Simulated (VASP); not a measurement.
# WS2 in VASP: single point with PBEsol

Aim: the single point of WS2 with PBEsol.

Everything below comes from runs of VASP 6.6.1. Logs are shortened: lines on timing, memory, paths and dates and some standing lists are left out, and cuts for length are marked.

**1. The cell of the first run**

The cell holds a slab with vacuum, 3 atoms: a = 3.164 Å, b = 3.164 Å, c = 21.740 Å, α = 90.00°, β = 90.00°, γ = 120.00°.

**2. Single point, PBEsol**

INCAR

```
ALGO = Normal
DIPOL = 0.5 0.5 0.424
EDIFF = 1E-6
ENCUT = 400
GGA = PS
GGA_COMPAT = F
IDIPOL = 3
ISIF = 2
ISMEAR = 0
LASPH = T
LCHARG = F
LDIPOL = T
LREAL = F
LWAVE = F
NBANDS = 20
NELM = 120
NELMDL = -8
PREC = Accurate
SIGMA = 0.04
```

KPOINTS

```
k-points
0
Gamma
  12 12 1
```

POSCAR

```
WS2
1.0
    3.1640988239      0.0000000000      0.0000000000
   -1.5820494120      2.7401899615      0.0000000000
    0.0000000000      0.0000000000     21.7400000000
S W
2 1
Direct
    0.6666666667      0.3333333333      0.3524359133
    0.6666666667      0.3333333333      0.4960286472
    0.3333333333      0.6666666667      0.4242213792
```

Potentials or basis: VASP PAW PBE potentials, release 64 (S, W_sv).

Started as:

```sh
cat potpaw_PBE.64/S/POTCAR potpaw_PBE.64/W_sv/POTCAR > POTCAR
mpirun -np 1 vasp_std > vasp.out
```

OUTCAR:

```text
EDIFF = 1E-6
   ENCUT = 400
   GGA = PS
   ISIF = 2
   ISMEAR = 0
   LASPH = T
   LREAL = F
   NELM = 120
   NELMDL = -8
   PREC = Accurate

 ion  position               nearest neighbor table
   1  0.667  0.333  0.352-   3 2.40   3 2.40   3 2.40
   2  0.667  0.333  0.496-   3 2.40   3 2.40   3 2.40
   3  0.333  0.667  0.424-   1 2.40   1 2.40   1 2.40   2 2.40   2 2.40   2 2.40

  LATTYP: Found a hexagonal cell.
 ALAT       =     3.1640988239
 C/A-ratio  =     6.8708347021

  Lattice vectors:

 A1 = (   3.1640988239,   0.0000000000,   0.0000000000)
 A2 = (  -1.5820494120,   2.7401899615,   0.0000000000)
 A3 = (   0.0000000000,   0.0000000000,  21.7400000000)

Analysis of symmetry for initial positions (statically):
=====================================================================
 Subroutine PRICEL returns:
 Original cell was already a primitive cell.

 Routine SETGRP: Setting up the symmetry group for a
 hexagonal supercell.

 Subroutine GETGRP returns: Found  6 space group operations
 (whereof  6 operations were pure point group operations)
 out of a pool of 24 trial point group operations.

The static configuration has the point symmetry C_3v.

Analysis of symmetry for dynamics (positions and initial velocities):
=====================================================================
 Subroutine PRICEL returns:
 Original cell was already a primitive cell.

 Routine SETGRP: Setting up the symmetry group for a
 hexagonal supercell.

 Subroutine GETGRP returns: Found  6 space group operations
 (whereof  6 operations were pure point group operations)
 out of a pool of 24 trial point group operations.

The dynamic configuration has the point symmetry C_3v.

 Subroutine INISYM returns: Found  6 space group operations
 (whereof  6 operations are pure point group operations),
 and found     1 'primitive' translations

----------------------------------------------------------------------------------------

                                     Primitive cell

  volume of cell :     188.4908

  direct lattice vectors                    reciprocal lattice vectors
     3.164098824  0.000000000  0.000000000     0.316045754  0.182469101  0.000000000
    -1.582049412  2.740189962  0.000000000     0.000000000  0.364938203  0.000000000
     0.000000000  0.000000000 21.740000000     0.000000000  0.000000000  0.045998160

  length of vectors
     3.164098824  3.164098824 21.740000000     0.364938203  0.364938203  0.045998160

  position of ions in fractional coordinates (direct lattice)
     0.666666667  0.333333333  0.352435913
     0.666666667  0.333333333  0.496028647
     0.333333333  0.666666667  0.424221379

  ion indices of the primitive-cell ions
   primitive index   ion index
                 1           1
                 2           2
                 3           3

----------------------------------------------------------------------------------------

 KPOINTS: k-points

Automatic generation of k-mesh.
 Grid dimensions read from file:
 generate k-points for:   12   12    1

 Generating k-lattice:

  Cartesian coordinates                     Fractional coordinates (reciprocal lattice)
     0.026337146  0.015205758  0.000000000     0.083333333  0.000000000  0.000000000
     0.000000000  0.030411517  0.000000000     0.000000000  0.083333333  0.000000000
     0.000000000  0.000000000  0.045998160     0.000000000  0.000000000  1.000000000

  Length of vectors
     0.030411517  0.030411517  0.045998160

  Shift w.r.t. Gamma in fractional coordinates (k-lattice)
     0.000000000  0.000000000  0.000000000

 Subroutine IBZKPT returns following result:
 ===========================================

 Found     19 irreducible k-points:

 Following reciprocal coordinates:
            Coordinates               Weight
  0.000000  0.000000  0.000000      1.000000
  0.083333 -0.000000  0.000000      6.000000
  0.166667 -0.000000  0.000000      6.000000
  0.250000  0.000000  0.000000      6.000000
  0.333333 -0.000000  0.000000      6.000000
  0.416667 -0.000000  0.000000      6.000000
[... 11 lines left out ...]
  0.333333  0.250000  0.000000     12.000000
  0.333333  0.333333  0.000000      2.000000
   k-points           NKPTS =     19   k-points in BZ     NKDIM =     19   number of bands    NBANDS=     20
   number of dos      NEDOS =    301   number of ions     NIONS =      3
   total plane-waves  NPLWV =  82944
   dimension x,y,z NGX =    24 NGY =   24 NGZ =  144
   dimension x,y,z NGXF=    48 NGYF=   48 NGZF=  288
   ions per type =               2   1
   NGX,Y,Z   is equivalent  to a cutoff of  12.61, 12.61, 11.01 a.u.
   NGXF,Y,Z  is equivalent  to a cutoff of  25.22, 25.22, 22.02 a.u.
 SYSTEM =  unknown system
   PREC   = accura    normal or accurate (medium, high low for compatibility)
   ISTART =      0    job   : 0-new  1-cont  2-samecut
   ICHARG =      2    charge: 1-file 2-atom 10-const
   ISPIN  =      1    spin polarized calculation?
   LNONCOLLINEAR =      F non collinear calculations
   LSORBIT =      F    spin-orbit coupling
   LASPH  =      T    aspherical Exc in radial PAW
   ENCUT  =  400.0 eV  29.40 Ry    5.42 a.u.   5.16  5.16 35.45*2*pi/ulx,y,z
   NELM   =    120;   NELMIN=  2; NELMDL= -8     # of ELM steps
   EDIFF  = 0.1E-05   stopping-criterion for ELM
   LREAL  =      F    real-space projection
   EDIFFG = 0.1E-04   stopping-criterion for IOM
   NSW    =      0    number of steps for IOM
   IBRION =     -1    ionic relax: 0-MD 1-quasi-New 2-CG
   NFREE  =      0    steps in history (QN), initial steepest desc. (CG)
   ISIF   =      2    stress and relaxation
   ISYM   =      2    0-nonsym 1-usesym 2-fastsym
   POTIM  = 0.5000    time-step for ionic-motion
   TEBEG  =    0.0;   TEEND  =   0.0 temperature during run
   PSTRESS=    0.0 pullay stress
   NELECT =      26.0000    total number of electrons
   NUPDOWN=      -1.0000    fix difference up-down
   EMIN   =  10.00;   EMAX   =-10.00  energy-range for DOS
   EFERMI =   0.00;   METHOD = LEGACY
   ISMEAR =     0;   SIGMA  =   0.04  broadening in eV -4-tet -1-fermi 0-gaus
   EFERMI_NEDOS =   21; number of points for ismear=-14 and -15
   IALGO  =     38    algorithm
   IMIX   =      4    mixing-type and parameters
     AMIX     =   0.40;   BMIX     =  1.00
     AMIX_MAG =   1.60;   BMIX_MAG =  1.00
  volume/ion in A,a.u.               =      62.83       424.00
  Fermi-wavevector in a.u.,A,eV,Ry     =   0.845868  1.598459  9.734866  0.715492
  Thomas-Fermi vector in A             =   1.961124
   LORBIT       =      0    0 simple, 1 ext, 2 COOP (PROOUT), +10 PAW based schemes
   GGA     = PS    functional components
   LHFCALC =     F    Hartree Fock is set to
   AEXX    =    0.0000 exact exchange contribution
   IVDW    =     0    specifies the selected vdW correction
   LEPSILON=     F    determine dielectric tensor
   LRPA    =     F    only Hartree local field effects (RPA)
 non-spin polarized calculation
 Gauss-broadening in eV      SIGMA  =   0.04
  energy-cutoff  :      400.00
  volume of cell :      188.49
 maximum number of plane-waves:      3447
 NGX is ok and might be reduce to    24
   NGX = 11   NGY = 11   NGZ = 71

 dipolmoment           0.000000      0.000000      0.000005 electrons x Angstroem

 number of electron      25.9999996 magnetization

 dipolmoment           0.000000      0.000000     -0.000013 electrons x Angstroem

 Free energy of the ion-electron system (eV)
  ---------------------------------------------------
  ext. energy  EPLUGINS =         0.00000000
  ---------------------------------------------------
  free energy    TOTEN  =       -25.24492495 eV

  energy without entropy =      -25.24492495  energy(sigma->0) =      -25.24492495

 E-fermi :  -2.0372     XC(G=0):  -3.5983

 val. band max:       -2.2101333341   @ k =   0.3333   0.3333   0.0000
 cond. band min:      -0.3518156815   @ k =   0.3333   0.3333   0.0000
 fundamental gap:      1.8583176526
 Fermi energy:        -2.0371566177

 k-point     1 :       0.0000    0.0000    0.0000
  band No.  band energies     occupation
      1     -76.1343      2.00000
      2     -40.3969      2.00000
      3     -40.2238      2.00000
      4     -40.2238      2.00000
      5     -17.0407      2.00000
      6     -15.3419      2.00000
[... 12 lines left out ...]
     19       3.2516      0.00000
     20       3.3997      0.00000

 k-point     2 :       0.0833   -0.0000    0.0000
  band No.  band energies     occupation
      1     -76.1331      2.00000
      2     -40.3925      2.00000
      3     -40.2484      2.00000
      4     -40.2295      2.00000
      5     -16.9221      2.00000
      6     -15.2991      2.00000
[... 12 lines left out ...]
     19       3.3908      0.00000
     20       3.7245      0.00000

 k-point     3 :       0.1667   -0.0000    0.0000
  band No.  band energies     occupation
      1     -76.1297      2.00000
      2     -40.3803      2.00000
      3     -40.3151      2.00000
      4     -40.2450      2.00000
      5     -16.5844      2.00000
      6     -15.1774      2.00000
[... 12 lines left out ...]
     19       3.7947      0.00000
     20       4.3227      0.00000

 k-point     4 :       0.2500    0.0000    0.0000
  band No.  band energies     occupation
      1     -76.1251      2.00000
      2     -40.4051      2.00000
      3     -40.3637      2.00000
      4     -40.2662      2.00000
      5     -16.0819      2.00000
      6     -14.9983      2.00000
[... 314 lines left out ...]
 k-point    18 :       0.3333    0.2500    0.0000
  band No.  band energies     occupation
      1     -76.1142      2.00000
      2     -40.5196      2.00000
      3     -40.4121      2.00000
      4     -40.3241      2.00000
      5     -14.5959      2.00000
      6     -14.4495      2.00000
[... 12 lines left out ...]
     19       5.5916      0.00000
     20       6.9664      0.00000

 k-point    19 :       0.3333    0.3333    0.0000
  band No.  band energies     occupation
      1     -76.1136      2.00000
      2     -40.4914      2.00000
      3     -40.4553      2.00000
      4     -40.3219      2.00000
      5     -14.4984      2.00000
      6     -14.4055      2.00000
[... 12 lines left out ...]
     19       4.9301      0.00000
     20       7.1599      0.00000

------------------------ aborting loop because EDIFF is reached ----------------------------------------

 vacuum level on the upper side and lower side of the slab       (xc-potential included)        -0.074        -0.070

  FORCE on cell =-STRESS in cart. coord.  units (eV):
  Direction    XX          YY          ZZ          XY          YZ          ZX
  --------------------------------------------------------------------------------------
  -------------------------------------------------------------------------------------
  Total       -0.5521760     -0.5521760     -0.0006880      0.0000000      0.0000000     -0.0000000
  in kB       -4.6935110     -4.6935110     -0.0058479      0.0000000      0.0000000     -0.0000000
  external PRESSURE =      -3.1309566 kB  Pullay stress =       0.0000000 kB

 VOLUME and BASIS-vectors are now :
 -----------------------------------------------------------------------------
  energy-cutoff  :      400.00
  volume of cell :      188.49
      direct lattice vectors                 reciprocal lattice vectors
     3.164098824  0.000000000  0.000000000     0.316045754  0.182469101  0.000000000
    -1.582049412  2.740189962  0.000000000     0.000000000  0.364938203  0.000000000
     0.000000000  0.000000000 21.740000000     0.000000000  0.000000000  0.045998160

 POSITION                                       TOTAL-FORCE (eV/Angst)
 -----------------------------------------------------------------------------------
      1.58205      0.91340      7.66196        -0.000000     -0.000000     -0.012088
      1.58205      0.91340     10.78366         0.000000     -0.000000      0.004024
     -0.00000      1.82679      9.22257         0.000000      0.000000      0.008064
 -----------------------------------------------------------------------------------
    total drift:                                0.000000      0.000000      0.000500

  FREE ENERGIE OF THE ION-ELECTRON SYSTEM (eV)
  ---------------------------------------------------
  free  energy   TOTEN  =       -25.2449249529 eV

  energy  without entropy=      -25.2449249529  energy(sigma->0) =      -25.24492495

 vacuum level on the upper side and lower side of the slab         3.418         3.420
```

Wall time 80 s (1 thread of Intel Xeon 8481C, shared host); peak memory 0.27 GiB.

What came out:

| Quantity | Value |
| --- | --- |
| Free energy | -25.2449 eV |
| Largest force | 0.012 eV/Å |
| Band gap on the k mesh | 1.86 eV |

Forces on the atoms (eV/Å):
```
S    0.000  0.000 -0.012
S    0.000  0.000  0.004
W    0.000  0.000  0.008
```

Caveat: the PAW data sets were made with another functional, which shifts forces and pressure a little; spin-orbit coupling is left out, which moves the levels of the heavy elements.
